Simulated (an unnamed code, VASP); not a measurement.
# One calculation of GaRe2Sb3, two programs

```
Ga Re Sb
1.0
     6.23123    0.00000    0.00000
    -3.11561    5.39640    0.00000
     0.00000    0.00000    5.01684
Ga Re Sb
1 2 3
Direct
  0.00000 0.00000 0.50000
  0.33333 0.66667 0.50000
  0.33333 0.66667 0.00000
  0.51266 0.48734 0.50000
  0.51266 0.02532 0.50000
  0.97468 0.48734 0.50000
```

Alike in both runs: task relaxation of cell and atoms; functional PBE; k mesh 3 × 3 × 4; occupations gaussian, width 0.1 eV; no spin polarisation.

```csv
,VASP,unnamed code
version,VASP 6.6.1,unnamed code
potentials or method,"VASP PAW PBE potentials, release 64 (Ga_d, Re, Sb), cutoff 600 eV","scalar-relativistic, plane waves, PAW"
valence electrons in the cell,42,88
```

VASP gave:

```
gap on the k mesh at the Fermi level, each at its own relaxed structure (eV) : none
relaxed volume (Å³/atom)                                                     : 37.48
relaxed length of the cell vector where the two differ most in proportion (Å)              : 4.759
```

Task: Which values does the unnamed code return?

Result: gap on the k mesh at the Fermi level, each at its own relaxed structure (eV): none; relaxed volume (Å³/atom): 37.77; relaxed length of the cell vector where the two differ most in proportion (Å): 4.783.

A gap of «none» marks a metal or a gap that the smearing closes. VASP's potentials hold 42 valence electrons a cell and the unnamed code's 88, so a difference there can come from the potentials and not from the codes.

The k mesh is coarse, so the values compare programs but aren't converged. Spin-orbit coupling is off throughout. Noted on VASP's run: the volume moved by over 15 %.

Run times:

|  | VASP | unnamed code |
| --- | --- | --- |
| wall time | not given | 111 s |
| run on | 1 core | 1 thread |
| processor | Intel Xeon Platinum 8259CL (Skylake/Cascade Lake) | Intel Xeon Platinum 8259CL (Skylake/Cascade Lake) |
| launch command | `mpirun -np 1 vasp_std > vasp.out` | `dft run input.yaml --threads 1 --pin off --max-ram 2560MiB --backend cpu --events-out ev --progress --plain --runs-dir out` |

Each time is that of a single run on a shared host, so it is rough. The unnamed code's time covers its whole relaxation, of 12 steps. The unnamed code was a development build.
